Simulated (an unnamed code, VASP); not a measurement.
## MgW: VASP beside the unnamed code

File INCAR:

```
SYSTEM = MgW
  PREC = Accurate
  ENCUT = 600
  EDIFF = 1E-7
  ISMEAR = 0
  SIGMA = 0.2
  LREAL = .False.
  LASPH = .True.
  NELM = 80
  ALGO = Fast
  ISIF = 3
  LWAVE = .False.
  LCHARG = .False.
  GGA = PE
  IBRION = 2
  NSW = 80
  EDIFFG = -0.025
```

File KPOINTS:

```
regular mesh
0
Gamma
  8 6 4
  0 0 0
```

The input POSCAR:

```
MgW
1.0
   -0.0122153764      2.7622914595     -0.0466954006
    0.0633303948     -0.0797225238      4.6521580764
    5.5462270010     -0.0244307528      0.0741882724
Mg W
2 2
Direct
   -0.0541717252     -0.0008680938      0.4714411509
    0.0460631679     -0.0008929736     -0.0060563804
    0.4977060349      0.5010772136      0.2560453190
    0.5104025224      0.5006838537      0.7785699105
```

Input for the unnamed code:

```yaml
crystal:
  lattice:
    - [-0.0122153764, 2.7622914595, -0.0466954006]
    - [0.0633303948, -0.0797225238, 4.6521580764]
    - [5.546227001, -0.0244307528, 0.0741882724]
  atoms:
    - { symbol: Mg, position: [-0.0541717252, -0.0008680938, 0.4714411509] }
    - { symbol: Mg, position: [0.0460631679, -0.0008929736, -0.0060563804] }
    - { symbol: W, position: [0.4977060349, 0.5010772136, 0.256045319] }
    - { symbol: W, position: [0.5104025224, 0.5006838537, 0.7785699105] }
basis:
  ecutwfc: 420
kpoints:
  mp_grid: { grid: [8, 6, 4] }
hamiltonian:
  xc: pbe
scf:
  occupations: { method: gaussian, width: 0.2 }
  lower_state_search: "off"
output:
  forces: true
  stress: true
  eigenvalues: true
relax:
  adjacent_minimum: "off"
  f_tol: 0.025
  max_steps: 60
  cell: { stress_tol: 0.25 }
```

Change from the starting cell: cell x2, atoms moved at random (sigma 0.1 Å) and cell strained at random (1.5 %), then relaxed without symmetry.

Alike in both runs: task relaxation of cell and atoms; functional PBE; k mesh 8 × 6 × 4; occupations gaussian, width 0.2 eV; no spin polarisation.

|  | VASP | unnamed code |
| --- | --- | --- |
| version | VASP 6.6.1 | unnamed code |
| potentials or method | VASP PAW PBE potentials, release 64 (Mg, W_sv) | scalar-relativistic, plane waves, PAW |
| plane-wave cutoff (eV) | 600 | 420 |
| valence electrons in the cell | 32 | 48 |

|  | VASP | unnamed code | unnamed code less VASP |
| --- | --- | --- | --- |
| gap on the k mesh at the Fermi level, each at its own relaxed structure (eV) | none | none | - |
| relaxed volume (Å³/atom) | 17.16 | 17.15 | -0.008 |
| relaxed length of the cell vector where the two differ most in proportion (Å) | 2.738 | 2.737 | -0.0019 |

A gap of «none» marks a metal or a gap that the smearing closes. VASP's potentials hold 32 valence electrons a cell and the unnamed code's 48, so a difference there can come from the potentials and not from the codes.

Neither program's run includes spin-orbit coupling.

Cost of the runs:

- unnamed code: 185 s of wall time on 1 thread of an Intel Xeon Platinum 8488C (Sapphire Rapids), started by `dft run input.yaml --threads 1 --pin off --max-ram 2560MiB --backend cpu --events-out ev --progress --plain --runs-dir out`.

Each time is that of a single run on a shared host, so it is rough. The unnamed code's time covers its whole relaxation, of 14 steps. The unnamed code was a development build.
